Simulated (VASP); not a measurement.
Input of a VASP 6.6.1 run:

File POSCAR:

```
C
1.0
    0.0000000000      1.7834000000      1.7834000000
    1.7834000000      0.0000000000      1.7834000000
    1.7834000000      1.7834000000      0.0000000000
C
2
Direct
    0.5000000000      0.5000000000      0.5000000000
    0.7500000000      0.7500000000      0.7500000000
```

INCAR.step1

```
SYSTEM = C
ALGO = Normal
EDIFF = 1E-5
ENCUT = 1060
GGA = PE
GGA_COMPAT = .False.
ISMEAR = -1
LASPH = .True.
LCHARG = .False.
LREAL = .False.
LWAVE = .True.
NBANDS = 11
NELM = 120
PREC = Accurate
SIGMA = 0.08
```

The input INCAR.step2:

```
SYSTEM = C
ALGO = Normal
EDIFF = 1E-8
ENCUT = 1060
GGA_COMPAT = .False.
ISIF = 2
ISMEAR = -1
ISTART = 1
LASPH = .True.
LCHARG = .False.
LEFG = .True.
LMIXTAU = .True.
LREAL = .False.
LWAVE = .False.
METAGGA = R2SCAN
NBANDS = 11
NELM = 120
PREC = Accurate
SIGMA = 0.08
```

File KPOINTS:

```
k-points
0
Gamma
  20 20 20
  0 0 0
```

Potentials or basis: VASP PAW PBE potentials, release 64 (C_h).

The run is started by

```bash
$ cat potpaw_PBE.64/C_h/POTCAR > POTCAR
$ cp INCAR.step1 INCAR
$ mpirun -np 1 vasp_std > vasp.out
$ cp INCAR.step2 INCAR
$ mpirun -np 1 vasp_std > vasp.out
```

(1) Predict the pressure.

(2) Estimate the band gap on the k mesh.

## Answers

(1) -3.0 GPa.

(2) 4.35 eV (least direct gap 5.88 eV).

Caveat: the cell stands under tension; the PAW data sets were made with another functional, which shifts forces and pressure a little.

Cost: the VASP run behind this (2 atoms in its input) took 3.8 min of wall time on one MPI rank of Intel Xeon Platinum 8488C (Sapphire Rapids). The host was shared, so the time is rough.
